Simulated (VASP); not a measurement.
# Ge (I4_1/amd) in VASP: a series of runs, part 2 of 2

VASP 6.6.1.

**3. Electric field gradients, LDA (equal xx and yy strain of +1 %)**

The input, INCAR:

```
SYSTEM = Ge
PREC = Accurate ; ENCUT = 410
EDIFF = 1E-8 ; ISMEAR = -1
SIGMA = 0.05 ; LREAL = .False.
LASPH = .True. ; NELM = 120
ALGO = Normal ; ISIF = 2
LWAVE = .False. ; LCHARG = .False.
LEFG = .True. ; NBANDS = 21
GGA_COMPAT = .False.
```

The input, KPOINTS:

```
regular mesh
0
Gamma
  10 10 10
  0 0 0
```

The input, POSCAR:

```
Ge
1.0
    0.0000000000      2.8570577000      2.8287700000
    2.8570577000      0.0000000000      2.8287700000
    2.8570577000      2.8570577000      0.0000000000
Ge
2
Direct
    0.5000000000      0.5000000000      0.5000000000
    0.7500000000      0.7500000000      0.7500000000
```

Potentials or basis: VASP PAW LDA potentials, release 64 (Ge_d).

Run with:

```
> cat potpaw_LDA.64/Ge_d/POTCAR > POTCAR
> mpirun -np 1 vasp_std > vasp.out
```

OUTCAR:

```text
SYSTEM = Ge
   PREC = Accurate
   ENCUT = 410
   EDIFF = 1E-8
   ISMEAR = -1
   LREAL = .False.
   LASPH = .True.
   NELM = 120
   ISIF = 2

 ion  position               nearest neighbor table
   1  0.500  0.500  0.500-   2 2.47   2 2.47   2 2.47   2 2.47
   2  0.750  0.750  0.750-   1 2.47   1 2.47   1 2.47   1 2.47

  LATTYP: Found a body centered tetragonal cell.
 ALAT       =     4.0404897478
 C/A-ratio  =     1.4002114479

  Lattice vectors:

 A1 = (   0.0000000000,  -2.8570577000,  -2.8287700000)
 A2 = (   0.0000000000,   2.8570577000,  -2.8287700000)
 A3 = (   2.8570577000,   0.0000000000,   2.8287700000)

Analysis of symmetry for initial positions (statically):
=====================================================================
 Subroutine PRICEL returns:
 Original cell was already a primitive cell.

 Routine SETGRP: Setting up the symmetry group for a
 body centered tetragonal supercell.

 Subroutine GETGRP returns: Found 16 space group operations
 (whereof  8 operations were pure point group operations)
 out of a pool of 16 trial point group operations.

The static configuration has the point symmetry D_2d.
 The point group associated with its full space group is D_4h.

Analysis of symmetry for dynamics (positions and initial velocities):
=====================================================================
 Subroutine PRICEL returns:
 Original cell was already a primitive cell.

 Routine SETGRP: Setting up the symmetry group for a
 body centered tetragonal supercell.

 Subroutine GETGRP returns: Found 16 space group operations
 (whereof  8 operations were pure point group operations)
[... 151 lines left out ...]

 val. band max:        4.3339741504   @ k =   0.1000  -0.0000   0.0000
 cond. band min:       4.5070396029   @ k =   0.0000   0.0000   0.0000
 fundamental gap:      0.1730654525
 Fermi energy:         4.4912862787

 k-point     1 :       0.0000    0.0000    0.0000
  band No.  band energies     occupation
      1     -20.3778      2.00000
      2     -20.3756      2.00000
      3     -20.3756      2.00000
      4     -20.3415      2.00000
      5     -20.3408      2.00000
      6     -20.1428      2.00000
[... 565 lines left out ...]
     20      15.9517      0.00000
     21      16.2070      0.00000

 [... further k-points ...]
[... 5 lines left out ...]
  --------------------------------------------------------------------------------------
  -------------------------------------------------------------------------------------
  Total       -0.8695862     -0.8695862     -0.6695983      0.0000000      0.0000000      0.0000000
  in kB      -30.1687662    -30.1687662    -23.2305374      0.0000000      0.0000000      0.0000000
  external PRESSURE =     -27.8560233 kB  Pullay stress =       0.0000000 kB

 VOLUME and BASIS-vectors are now :
 -----------------------------------------------------------------------------
  energy-cutoff  :      410.00
  volume of cell :       46.18
      direct lattice vectors                 reciprocal lattice vectors
     0.000000000  2.857057700  2.828770000    -0.175005216  0.175005216  0.176755268
     2.857057700  0.000000000  2.828770000     0.175005216 -0.175005216  0.176755268
     2.857057700  2.857057700  0.000000000     0.175005216  0.175005216 -0.176755268

 POSITION                                       TOTAL-FORCE (eV/Angst)
 -----------------------------------------------------------------------------------
      2.85706      2.85706      2.82877         0.000000      0.000000      0.000000
      4.28559      4.28559      4.24315        -0.000000     -0.000000      0.000000
 -----------------------------------------------------------------------------------
    total drift:                                0.000000      0.000000      0.000000

  FREE ENERGIE OF THE ION-ELECTRON SYSTEM (eV)
  ---------------------------------------------------
  free  energy   TOTEN  =       -10.3751678562 eV

  energy  without entropy=      -10.3742142331  energy(sigma->0) =      -10.37469104

 Electric field gradients (V/A^2)
---------------------------------------------------------------------
 ion       V_xx      V_yy      V_zz      V_xy      V_xz      V_yz
---------------------------------------------------------------------
   1      -0.288    -0.288     0.576    -0.004    -0.005    -0.005
   2      -0.288    -0.288     0.576    -0.004    -0.005    -0.005
---------------------------------------------------------------------

 Electric field gradients after diagonalization (V/A^2)
 (convention: |V_zz| > |V_xx| > |V_yy|)
----------------------------------------------------------------------
 ion       V_xx      V_yy      V_zz     asymmetry (V_yy - V_xx)/ V_zz
----------------------------------------------------------------------
   1      -0.292    -0.284     0.576       0.014
   2      -0.292    -0.284     0.576       0.014
----------------------------------------------------------------------

           NMR quadrupolar parameters

 Cq : quadrupolar parameter    Cq=e*Q*V_zz/h
 eta: asymmetry parameters     (V_yy - V_xx)/ V_zz
 Q  : nuclear electric quadrupole moment in mb (millibarn)
----------------------------------------------------------------------
 ion       Cq(MHz)       eta       Q (mb)
----------------------------------------------------------------------
   1       0.001       0.014       1.000
   2       0.001       0.014       1.000
----------------------------------------------------------------------
```

OSZICAR:

```text
N       E                     dE             d eps       ncg     rms          rms(c)
DAV:   1     0.179071866800E+03    0.17907E+03   -0.13116E+04  4740   0.314E+03
DAV:   2     0.150172774220E+02   -0.16405E+03   -0.15913E+03  4314   0.561E+02
DAV:   3    -0.975280645532E+01   -0.24770E+02   -0.24638E+02  4954   0.135E+02
DAV:   4    -0.105276681222E+02   -0.77486E+00   -0.77456E+00  4804   0.283E+01
DAV:   5    -0.105398719687E+02   -0.12204E-01   -0.12204E-01  4919   0.387E+00    0.319E+00
DAV:   6    -0.104301022687E+02    0.10977E+00   -0.33704E-02  4824   0.161E+00    0.183E+00
DAV:   7    -0.103744809419E+02    0.55621E-01   -0.68872E-02  4564   0.194E+00    0.135E-01
DAV:   8    -0.103751200984E+02   -0.63916E-03   -0.52411E-03  4909   0.810E-01    0.496E-02
DAV:   9    -0.103751709049E+02   -0.50807E-04   -0.79999E-05  4833   0.882E-02    0.128E-02
DAV:  10    -0.103751678069E+02    0.30980E-05   -0.78251E-06  5825   0.368E-02    0.397E-03
DAV:  11    -0.103751678559E+02   -0.48974E-07   -0.80460E-07  4678   0.800E-03    0.160E-03
DAV:  12    -0.103751678562E+02   -0.25193E-09   -0.66096E-08  5631   0.332E-03
   1 F= -.10375168E+02 E0= -.10374691E+02  d E =-.953623E-03
```

Wall time 60 s (1 thread of Intel Xeon (Emerald Rapids), shared host); peak memory 0.17 GiB.

What came out:

| Item | Value |
| --- | --- |
| Free energy | -10.3752 eV |
| Pressure | -2.8 GPa |
| Band gap on the k mesh | 0.03 eV (least direct gap 0.07 eV) |
| Largest electric field gradient by atom | Ge +0.6 V/Å² |

Electric field gradients, principal values (V/Å²):
| atom | least | middle | greatest (by size) |
| --- | --- | --- | --- |
| 1 Ge | -0.284 | -0.292 | 0.576 |
| 2 Ge | -0.284 | -0.292 | 0.576 |

Caveat: the cell differs from its parent crystal (equal xx and yy strain of +1 %); the smearing spreads over this small gap; without QUAD_EFG the Cq values of the log hold for a quadrupole moment of 1 mb, not for the nuclei.

**4. Electric field gradients, LDA (equal xx and yy strain of +3 %)**

The input, INCAR:

```
PREC = Accurate
ENCUT = 410
EDIFF = 1E-8
ISMEAR = -1
SIGMA = 0.05
LREAL = False
LASPH = True
NELM = 120
ALGO = Normal
ISIF = 2
LWAVE = False
LCHARG = False
GGA = CA
LEFG = True
NBANDS = 21
GGA_COMPAT = False
```

The input, KPOINTS:

```
Automatic mesh
0
Gamma
  10 10 10
```

The input, POSCAR:

```
Ge
1.0
    0.0000000000      2.9136331000      2.8287700000
    2.9136331000      0.0000000000      2.8287700000
    2.9136331000      2.9136331000      0.0000000000
Ge
2
Direct
    0.5000000000      0.5000000000      0.5000000000
    0.7500000000      0.7500000000      0.7500000000
```

Potentials or basis: VASP PAW LDA potentials, release 64 (Ge_d).

Run with:

```
> cat potpaw_LDA.64/Ge_d/POTCAR > POTCAR
> mpirun -np 1 vasp_std > vasp.out
```

OUTCAR:

```text
PREC = Accurate
   ENCUT = 410
   EDIFF = 1E-8
   ISMEAR = -1
   LREAL = False
   LASPH = True
   NELM = 120
   ISIF = 2
   GGA = CA

 ion  position               nearest neighbor table
   1  0.500  0.500  0.500-   2 2.50   2 2.50   2 2.50   2 2.50
   2  0.750  0.750  0.750-   1 2.50   1 2.50   1 2.50   1 2.50

  LATTYP: Found a body centered tetragonal cell.
 ALAT       =     4.1204994458
 C/A-ratio  =     1.3730228761

  Lattice vectors:

 A1 = (   0.0000000000,  -2.9136331000,  -2.8287700000)
[... 790 lines left out ...]
  ---------------------------------------------------
  free  energy   TOTEN  =       -10.3298367864 eV

  energy  without entropy=      -10.3280683637  energy(sigma->0) =      -10.32895258

 Electric field gradients (V/A^2)
---------------------------------------------------------------------
 ion       V_xx      V_yy      V_zz      V_xy      V_xz      V_yz
---------------------------------------------------------------------
   1      -1.170    -1.170     2.340    -0.003    -0.006    -0.006
   2      -1.170    -1.170     2.340    -0.003    -0.006    -0.006
---------------------------------------------------------------------

 Electric field gradients after diagonalization (V/A^2)
 (convention: |V_zz| > |V_xx| > |V_yy|)
----------------------------------------------------------------------
 ion       V_xx      V_yy      V_zz     asymmetry (V_yy - V_xx)/ V_zz
----------------------------------------------------------------------
   1      -1.173    -1.167     2.340       0.002
   2      -1.173    -1.167     2.340       0.002
----------------------------------------------------------------------

           NMR quadrupolar parameters

 Cq : quadrupolar parameter    Cq=e*Q*V_zz/h
 eta: asymmetry parameters     (V_yy - V_xx)/ V_zz
 Q  : nuclear electric quadrupole moment in mb (millibarn)
----------------------------------------------------------------------
 ion       Cq(MHz)       eta       Q (mb)
----------------------------------------------------------------------
   1       0.006       0.002       1.000
   2       0.006       0.002       1.000
----------------------------------------------------------------------
```

stdout:

```text
POSCAR found type information on POSCAR Ge
 POSCAR found :  1 types and       2 ions
 scaLAPACK will be used
 LDA part: xc-table for (Slater(with rela. corr.)+CA(PZ))
 , standard interpolation
 POSCAR, INCAR and KPOINTS ok, starting setup
 FFT: planning ... GRIDC
 FFT: planning ... GRID_SOFT
 FFT: planning ... GRID
 WAVECAR not read
 entering main loop
ion   1

ion   2
```

Wall time 61 s (1 thread of Intel Xeon (Emerald Rapids), shared host); peak memory 0.17 GiB.

What came out:

```yaml
Free_energy: -10.3298 eV
Pressure: -4.9 GPa
Band_gap_on_the_k_mesh: zero (bands 14 and 15 overlap by 0.05 eV)
Largest_electric_field_gradient_by_atom: Ge +2.3 V/Å²
```

Electric field gradients, principal values (V/Å²):
| atom | least | middle | greatest (by size) |
| --- | --- | --- | --- |
| 1 Ge | -1.167 | -1.173 | 2.340 |
| 2 Ge | -1.167 | -1.173 | 2.340 |

Caveat: the cell differs from its parent crystal (equal xx and yy strain of +3 %); the cell stands under tension; semilocal functionals underestimate gaps, and a narrow one can read as zero; without QUAD_EFG the Cq values of the log hold for a quadrupole moment of 1 mb, not for the nuclei.

The gap in the log of VASP goes by the Fermi energy; the results here count the filled bands.